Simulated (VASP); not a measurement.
# LaCo4Si6 (a cell with a defect) in VASP: relaxation of the atoms with PBE

Aim: the relaxation of the atoms of LaCo4Si6 (a cell with a defect) with PBE.

All numbers are computed with VASP 6.6.1; they aren't measurements. Logs are shortened: lines on timing, memory, paths and dates and some standing lists are left out, and cuts for length are marked.

## 1. The cell of the first run

The cell holds a defect, 11 atoms: a = 5.360 Å, b = 5.360 Å, c = 5.360 Å, α = 90.00°, β = 90.00°, γ = 90.00°.

## 2. Relaxation of the atoms, PBE

The input, INCAR:

```
PREC = Accurate
ENCUT = 520
EDIFF = 1E-7
ISMEAR = 1
SIGMA = 0.1
LREAL = False
LASPH = True
NELM = 200
ALGO = Normal
ISIF = 2
LWAVE = False
LCHARG = False
GGA = PE
IBRION = 2
NSW = 90
EDIFFG = -0.02
GGA_COMPAT = False
NELMIN = 4
LMAXMIX = 6
```

The input, KPOINTS:

```
regular mesh
0
Gamma
  3 3 3
```

The input, POSCAR:

```
LaCo4Si6
1.0
    5.3602887400      0.0000000000      0.0000000000
    0.0000000000      5.3602887400      0.0000000000
    0.0000000000      0.0000000000      5.3602887400
Co Si La
4 6 1
Direct
    0.0000000000      0.0000000000      0.0000000000
    0.0000000000      0.5000000000      0.5000000000
    0.4997464100     -0.0088249400      0.5087103100
    0.5002677100      0.5087346600     -0.0087430900
    0.2500000000      0.2500000000      0.7500000000
    0.2500000000      0.7500000000      0.2500000000
    0.7126224900      0.2498926100      0.2502408700
    0.2873633900      0.2501976700      0.2497919200
    0.7500000000      0.2500000000      0.7500000000
    0.7500000000      0.7500000000      0.2500000000
   -0.2500000000      0.7500000000      0.7500000000
```

Potentials or basis: VASP PAW PBE potentials, release 64 (Co, Si, La).

Launch:

```sh
> cat potpaw_PBE.64/Co/POTCAR potpaw_PBE.64/Si/POTCAR potpaw_PBE.64/La/POTCAR > POTCAR
> mpirun -np 1 vasp_std > vasp.out
```

OUTCAR:

```text
PREC = Accurate
   ENCUT = 520
   EDIFF = 1E-7
   ISMEAR = 1
   LREAL = False
   LASPH = True
   NELM = 200
   ISIF = 2
   GGA = PE
   IBRION = 2
   NSW = 90
   EDIFFG = -0.02
   NELMIN = 4

 ion  position               nearest neighbor table
   1  0.000  0.000  0.000-   5 2.32   6 2.32   9 2.32  10 2.32  11 2.32   8 2.44   7 2.44
   2  0.000  0.500  0.500-   5 2.32   6 2.32   9 2.32  10 2.32  11 2.32   7 2.44   8 2.44
   3  0.500  0.991  0.509-  11 2.27   7 2.27   8 2.27   6 2.32   5 2.32  10 2.32   9 2.32
   4  0.500  0.509  0.991-  11 2.27   8 2.27   7 2.27   9 2.32  10 2.32   5 2.32   6 2.32
   5  0.250  0.250  0.750-   1 2.32   2 2.32   3 2.32   4 2.32   9 2.68   9 2.68   8 2.69   8 2.69

   6  0.250  0.750  0.250-   3 2.32   2 2.32   1 2.32   4 2.32  10 2.68  10 2.68   8 2.69   8 2.69

   7  0.713  0.250  0.250-   3 2.27   4 2.27   8 2.28   2 2.44   1 2.44   9 2.69  10 2.69  10 2.69
                             9 2.69   8 3.08
   8  0.287  0.250  0.250-   4 2.27   3 2.27   7 2.28   1 2.44   2 2.44   5 2.69   6 2.69   6 2.69
                             5 2.69   7 3.08
   9  0.750  0.250  0.750-   1 2.32   2 2.32   4 2.32   3 2.32   5 2.68  11 2.68  11 2.68   5 2.68
                             7 2.69   7 2.69
  10  0.750  0.750  0.250-   1 2.32   2 2.32   4 2.32   3 2.32   6 2.68  11 2.68  11 2.68   6 2.68
                             7 2.69   7 2.69
  11  0.750  0.750  0.750-   4 2.27   3 2.27   1 2.32   2 2.32   9 2.68  10 2.68  10 2.68   9 2.68

  LATTYP: Found a simple cubic cell.
 ALAT       =     5.3602887400

  Lattice vectors:

 A1 = (   5.3602887400,   0.0000000000,   0.0000000000)
 A2 = (   0.0000000000,   5.3602887400,   0.0000000000)
 A3 = (   0.0000000000,   0.0000000000,   5.3602887400)

Analysis of symmetry for initial positions (statically):
=====================================================================
 Subroutine PRICEL returns:
 Original cell was already a primitive cell.

 Routine SETGRP: Setting up the symmetry group for a
 simple cubic supercell.

 Subroutine GETGRP returns: Found  1 space group operations
 (whereof  1 operations were pure point group operations)
 out of a pool of 48 trial point group operations.

The static configuration has the point symmetry C_1 .

Analysis of symmetry for dynamics (positions and initial velocities):
=====================================================================
 Subroutine PRICEL returns:
 Original cell was already a primitive cell.

 Routine SETGRP: Setting up the symmetry group for a
 simple cubic supercell.

 Subroutine GETGRP returns: Found  1 space group operations
 (whereof  1 operations were pure point group operations)
 out of a pool of 48 trial point group operations.

The dynamic configuration has the point symmetry C_1 .

 Subroutine INISYM returns: Found  1 space group operations
 (whereof  1 operations are pure point group operations),
 and found     1 'primitive' translations

----------------------------------------------------------------------------------------

                                     Primitive cell

  volume of cell :     154.0155

  direct lattice vectors                    reciprocal lattice vectors
     5.360288740  0.000000000  0.000000000     0.186557114  0.000000000  0.000000000
     0.000000000  5.360288740  0.000000000     0.000000000  0.186557114  0.000000000
     0.000000000  0.000000000  5.360288740     0.000000000  0.000000000  0.186557114

  length of vectors
     5.360288740  5.360288740  5.360288740     0.186557114  0.186557114  0.186557114

  position of ions in fractional coordinates (direct lattice)
     0.000000000  0.000000000  0.000000000
     0.000000000  0.500000000  0.500000000
     0.499746410  0.991175060  0.508710310
     0.500267710  0.508734660  0.991256910
     0.250000000  0.250000000  0.750000000
     0.250000000  0.750000000  0.250000000
     0.712622490  0.249892610  0.250240870
     0.287363390  0.250197670  0.249791920
     0.750000000  0.250000000  0.750000000
     0.750000000  0.750000000  0.250000000
     0.750000000  0.750000000  0.750000000

  ion indices of the primitive-cell ions
   primitive index   ion index
                 1           1
                 2           2
                 3           3
                 4           4
                 5           5
                 6           6
                 7           7
                 8           8
                 9           9
                10          10
                11          11
[... 21 lines left out ...]

 Subroutine IBZKPT returns following result:
 ===========================================

 Found     14 irreducible k-points:

 Following reciprocal coordinates:
            Coordinates               Weight
  0.000000  0.000000  0.000000      1.000000
  0.333333  0.000000  0.000000      2.000000
  0.000000  0.333333  0.000000      2.000000
  0.000000  0.000000  0.333333      2.000000
  0.333333  0.333333  0.000000      2.000000
  0.000000  0.333333  0.333333      2.000000
  0.333333  0.000000  0.333333      2.000000
 -0.333333  0.333333  0.000000      2.000000
 -0.333333  0.000000  0.333333      2.000000
  0.000000 -0.333333  0.333333      2.000000
  0.333333  0.333333  0.333333      2.000000
 -0.333333  0.333333  0.333333      2.000000
 -0.333333 -0.333333  0.333333      2.000000
  0.333333 -0.333333  0.333333      2.000000
   k-points           NKPTS =     14   k-points in BZ     NKDIM =     14   number of bands    NBANDS=     42
   number of dos      NEDOS =    301   number of ions     NIONS =     11
   total plane-waves  NPLWV =  64000
   dimension x,y,z NGX =    40 NGY =   40 NGZ =   40
   dimension x,y,z NGXF=    80 NGYF=   80 NGZF=   80
   ions per type =               4   6   1
   NGX,Y,Z   is equivalent  to a cutoff of  12.41, 12.41, 12.41 a.u.
   NGXF,Y,Z  is equivalent  to a cutoff of  24.81, 24.81, 24.81 a.u.
 SYSTEM =  unknown system
   PREC   = accura    normal or accurate (medium, high low for compatibility)
   ISTART =      0    job   : 0-new  1-cont  2-samecut
   ICHARG =      2    charge: 1-file 2-atom 10-const
   ISPIN  =      1    spin polarized calculation?
   LNONCOLLINEAR =      F non collinear calculations
   LSORBIT =      F    spin-orbit coupling
   LASPH  =      T    aspherical Exc in radial PAW
   ENCUT  =  520.0 eV  38.22 Ry    6.18 a.u.   9.97  9.97  9.97*2*pi/ulx,y,z
   NELM   =    200;   NELMIN=  4; NELMDL= -5     # of ELM steps
   EDIFF  = 0.1E-06   stopping-criterion for ELM
   LREAL  =      F    real-space projection
   EDIFFG = -.2E-01   stopping-criterion for IOM
   NSW    =     90    number of steps for IOM
   IBRION =      2    ionic relax: 0-MD 1-quasi-New 2-CG
   NFREE  =      1    steps in history (QN), initial steepest desc. (CG)
   ISIF   =      2    stress and relaxation
   ISYM   =      2    0-nonsym 1-usesym 2-fastsym
   POTIM  = 0.5000    time-step for ionic-motion
   TEBEG  =    0.0;   TEEND  =   0.0 temperature during run
   PSTRESS=    0.0 pullay stress
   NELECT =      71.0000    total number of electrons
   NUPDOWN=      -1.0000    fix difference up-down
   EMIN   =  10.00;   EMAX   =-10.00  energy-range for DOS
   EFERMI =   0.00;   METHOD = LEGACY
   ISMEAR =     1;   SIGMA  =   0.10  broadening in eV -4-tet -1-fermi 0-gaus
   EFERMI_NEDOS =   21; number of points for ismear=-14 and -15
   IALGO  =     38    algorithm
   IMIX   =      4    mixing-type and parameters
     AMIX     =   0.40;   BMIX     =  1.00
     AMIX_MAG =   1.60;   BMIX_MAG =  1.00
  volume/ion in A,a.u.               =      14.00        94.49
  Fermi-wavevector in a.u.,A,eV,Ry     =   1.264657  2.389855 21.760579  1.599357
  Thomas-Fermi vector in A             =   2.397951
   LORBIT       =      0    0 simple, 1 ext, 2 COOP (PROOUT), +10 PAW based schemes
   GGA     = PE    functional components
   LHFCALC =     F    Hartree Fock is set to
   AEXX    =    0.0000 exact exchange contribution
   IVDW    =     0    specifies the selected vdW correction
   LEPSILON=     F    determine dielectric tensor
   LRPA    =     F    only Hartree local field effects (RPA)
 conjugate gradient relaxation of ions
 non-spin polarized calculation
 Methfessel and Paxton  Order N= 1 SIGMA  =   0.10
  energy-cutoff  :      520.00
  volume of cell :      154.02
 maximum number of plane-waves:      4160
   NGX = 19   NGY = 19   NGZ = 19

--------------------------------------- Ionic step        1  -------------------------------------------

 number of electron      70.9999988 magnetization

 Free energy of the ion-electron system (eV)
  ---------------------------------------------------
  ext. energy  EPLUGINS =         0.00000000
  ---------------------------------------------------
  free energy    TOTEN  =       -64.21176437 eV

  energy without entropy =      -64.20420634  energy(sigma->0) =      -64.20924503

------------------------ aborting loop because EDIFF is reached ----------------------------------------

  FORCE on cell =-STRESS in cart. coord.  units (eV):
  Direction    XX          YY          ZZ          XY          YZ          ZX
  --------------------------------------------------------------------------------------
  -------------------------------------------------------------------------------------
  Total        6.0865093     21.6772230     21.6777305      0.0061332     -1.4249269     -0.0016915
  in kB       63.3161236    225.5016243    225.5069039      0.0638016    -14.8230858     -0.0175960
  external PRESSURE =     171.4415506 kB  Pullay stress =       0.0000000 kB
[... 116 lines left out ...]
  FREE ENERGIE OF THE ION-ELECTRON SYSTEM (eV)
  ---------------------------------------------------
  free  energy   TOTEN  =       -65.5645008874 eV

  energy  without entropy=      -65.5546211829  energy(sigma->0) =      -65.56120765

 E-fermi :   9.9927     XC(G=0): -11.6049

 val. band max:        9.9666896197   @ k =   0.0000   0.0000   0.3333
 cond. band min:       9.9958959234   @ k =  -0.3333   0.3333   0.0000
 fundamental gap:      0.0292063037
 Fermi energy:         9.9927237097

 k-point     1 :       0.0000    0.0000    0.0000
  band No.  band energies     occupation
      1     -21.3758      2.00000
      2      -6.5461      2.00000
      3      -5.4967      2.00000
      4      -5.3288      2.00000
      5      -2.3756      2.00000
      6       0.8427      2.00000
[... 619 lines left out ...]
     41      12.4797      0.00000
     42      12.9407      0.00000

[... ionic steps 4 to 32 ...]

--------------------------------------- Ionic step       33  -------------------------------------------

 number of electron      70.9999999 magnetization

------------------------ aborting loop because EDIFF is reached ----------------------------------------
[... 85 lines left out ...]
--------------------------------------- Ionic step       35  -------------------------------------------

 number of electron      71.0000000 magnetization

 Free energy of the ion-electron system (eV)
  ---------------------------------------------------
  ext. energy  EPLUGINS =         0.00000000
  ---------------------------------------------------
  free energy    TOTEN  =       -67.85634149 eV

  energy without entropy =      -67.85235034  energy(sigma->0) =      -67.85501111

 E-fermi :  10.0334     XC(G=0): -11.6157

 val. band max:       10.0082970718   @ k =   0.3333   0.3333   0.0000
 cond. band min:      10.1126253152   @ k =   0.3333   0.3333   0.3333
 fundamental gap:      0.1043282434
 Fermi energy:        10.0333577929

 k-point     1 :       0.0000    0.0000    0.0000
  band No.  band energies     occupation
      1     -21.4631      2.00000
      2      -6.3079      2.00000
      3      -5.5945      2.00000
      4      -5.3807      2.00000
      5      -2.4863      2.00000
      6       0.8888      2.00000
[... 657 lines left out ...]
  FREE ENERGIE OF THE ION-ELECTRON SYSTEM (eV)
  ---------------------------------------------------
  free  energy   TOTEN  =       -67.8563414916 eV

  energy  without entropy=      -67.8523503431  energy(sigma->0) =      -67.85501111

 reached required accuracy - stopping structural energy minimisation
```

Wall time 1.8 h (1 thread of Intel Xeon 8259CL, shared host); peak memory 0.31 GiB.

What came out:

```yaml
Free_energy: -67.8563 eV
Energy_gained_by_relaxing: 331.3 meV/atom
Ionic_steps: 35
Pressure_after_relaxing: 15.2 GPa
Largest_force_after_relaxing: 0.020 eV/Å
Band_gap_on_the_k_mesh: zero (an odd number of electrons rules out a gap without spin polarisation)
```

Forces on the atoms (eV/Å):
```
Co  -0.012 -0.001 -0.001
Co  -0.007 -0.003 -0.003
Co   0.011 -0.010  0.009
Co   0.013  0.007 -0.008
Si  -0.013  0.000  0.000
Si  -0.013 -0.001 -0.002
Si  -0.009 -0.001 -0.001
Si   0.003  0.002  0.001
Si   0.004  0.000  0.002
Si   0.004  0.000 -0.001
La   0.018  0.005  0.005
```

Stress tensor (GPa, compression positive):
```
16.13 -0.01  0.01
-0.01 14.72 14.43
 0.01 14.43 14.72
```

The path:
```
step  energy change (eV)  largest force (eV/Å)  pressure (GPa)
   1              0.0000                3.1269           17.14
   2             -1.3053                0.9667           16.99
   3             -1.3527                0.8263           17.79
   4             -1.3528                0.8364           17.70
   5             -1.4348                0.7349           18.33
   6             -1.4501                0.7943           18.72
   7             -1.5213                1.1515           18.86
   8             -1.7437                1.7193           19.69
   9             -1.7891                3.0898           22.77
  10             -1.8844                1.8947           20.76
  11             -1.8957                2.3587           21.50
  12             -1.8993                2.1884           21.22
  13             -1.9142                2.2258           21.27
  14             -1.9522                2.3420           21.44
  15             -1.9938                2.5871           21.84
  16             -2.0478                2.4970           21.67
  17             -2.2002                2.2346           21.16
  18             -2.4630                1.7389           20.22
  19             -2.8210                1.4592           18.69
  20             -2.8105                3.0221           16.85
  21             -2.9419                2.1706           17.59
  22             -3.1743                1.5929           16.71
  23             -3.4285                0.9403           15.10
  24             -3.5460                0.6294           14.82
  25             -3.6008                0.9337           14.73
  26             -3.6289                0.2575           14.86
  27             -3.6295                0.3085           14.89
  28             -3.6382                0.1727           14.95
  29             -3.6392                0.2462           14.98
  30             -3.6432                0.0931           15.09
  31             -3.6435                0.1048           15.12
  32             -3.6441                0.0717           15.15
  33             -3.6442                0.0773           15.15
  34             -3.6445                0.0302           15.19
  35             -3.6446                0.0196           15.19
```

Final structure:
```yaml
crystal:
  lattice:
    - [5.36029, 0.00000, 0.00000]
    - [0.00000, 5.36029, 0.00000]
    - [0.00000, 0.00000, 5.36029]
  atoms:
    - { symbol: Co, position: [0.97758, 0.05349, 0.05360] }
    - { symbol: Co, position: [0.97755, 0.44641, 0.44652] }
    - { symbol: Co, position: [0.47725, 0.99099, 0.50902] }
    - { symbol: Co, position: [0.47703, 0.50910, 0.99091] }
    - { symbol: Si, position: [0.24552, 0.24997, 0.74998] }
    - { symbol: Si, position: [0.24552, 0.75002, 0.25005] }
    - { symbol: Si, position: [0.69009, 0.25014, 0.24989] }
    - { symbol: Si, position: [0.26497, 0.24997, 0.25001] }
    - { symbol: Si, position: [0.70908, 0.24999, 0.75004] }
    - { symbol: Si, position: [0.70908, 0.74994, 0.25001] }
    - { symbol: La, position: [0.97633, 0.74997, 0.74997] }
```

Levels at points of the mesh, in eV from the Fermi level:
```
           k point  band 33  band 34  band 35  band 36  band 37  band 38  band 39  band 40
(0.00, 0.00, 0.00)    -1.43    -1.35    -0.56    -0.34     0.18     1.34     1.44     1.93
```

Caveat: the k points lie up to 0.39 Å⁻¹ apart, too coarse for converged energies and pressures of a metal; spin-orbit coupling is left out, which moves the levels of the heavy elements; an odd number of electrons without spin polarisation forces a metal; a magnetic or distorted state may lie lower.

The gap in the log of VASP goes by the Fermi energy; the results here count the filled bands.